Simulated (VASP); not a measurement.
Write the native input for VASP 6.6.1 that does the following.

- Task: single point
- Functional: r2SCAN
- Potentials or basis: VASP PAW PBE potentials, release 64 (Pb_d, Te)
- Cutoff: 520 eV
- k mesh: 4 × 4 × 4
- Occupations: fermi-dirac, width 0.146 eV
- Spin: no spin polarisation
- Dipole correction: no
- Further INCAR settings: ALGO = Normal; EDIFF = 1e-07; NBANDS = 20

Te2Pb:

```
CELL_PARAMETERS angstrom
0.00000 3.79661 3.79661
3.79661 0.00000 3.79661
3.79661 3.79661 0.00000
ATOMIC_POSITIONS crystal
Pb 0.99565 0.00183 0.00008
Te 0.26197 0.25242 0.24729
Te 0.74509 0.74460 0.75258
```

One way to write it, as run:

POSCAR

```
Te2Pb
1.0
    0.0000000000      3.7966139269      3.7966139269
    3.7966139269      0.0000000000      3.7966139269
    3.7966139269      3.7966139269      0.0000000000
Pb Te
1 2
Direct
   -0.0043503238      0.0018304468      0.0000846807
    0.2619737006      0.2524233484      0.2472864026
    0.7450905081      0.7446042854      0.7525758623
```

INCAR.step1

```
PREC = Accurate
ENCUT = 520
ISMEAR = -1
SIGMA = 0.146
LREAL = F
LASPH = T
NELM = 60
NBANDS = 20
GGA = PE
ALGO = Normal
EDIFF = 1E-4
LWAVE = T
LCHARG = F
```

INCAR.step2

```
PREC = Accurate
ENCUT = 520
EDIFF = 1E-7
ISMEAR = -1
SIGMA = 0.146
LREAL = F
LASPH = T
NELM = 60
ALGO = Normal
ISIF = 2
LWAVE = F
LCHARG = T
METAGGA = R2SCAN
LMIXTAU = T
LELF = T
LVHAR = T
NBANDS = 20
ISTART = 1
```

KPOINTS

```
regular mesh
0
Gamma
  4 4 4
```

Potentials or basis: VASP PAW PBE potentials, release 64 (Pb_d, Te).

Run with:

```sh
$ cat potpaw_PBE.64/Pb_d/POTCAR potpaw_PBE.64/Te/POTCAR > POTCAR
$ cp INCAR.step1 INCAR
$ mpirun -np 1 vasp_std > vasp.out
$ cp INCAR.step2 INCAR
$ mpirun -np 1 vasp_std > vasp.out
```

Results of the run:

| Property | Result |
| --- | --- |
| Pressure | 0.3 GPa |
| Largest force | 0.147 eV/Å |
| Band gap on the k mesh | zero (band 13 reaches 5.31 eV, above the bottom of band 14 at 3.62 eV) |

Caveat: the PAW data sets were made with another functional, which shifts forces and pressure a little; spin-orbit coupling is left out, which moves the levels of the heavy elements.

It took 3 min on 1 thread of AMD EPYC 9R45 96-Core Processor (Zen 5) (shared host), peak memory 0.27 GiB.
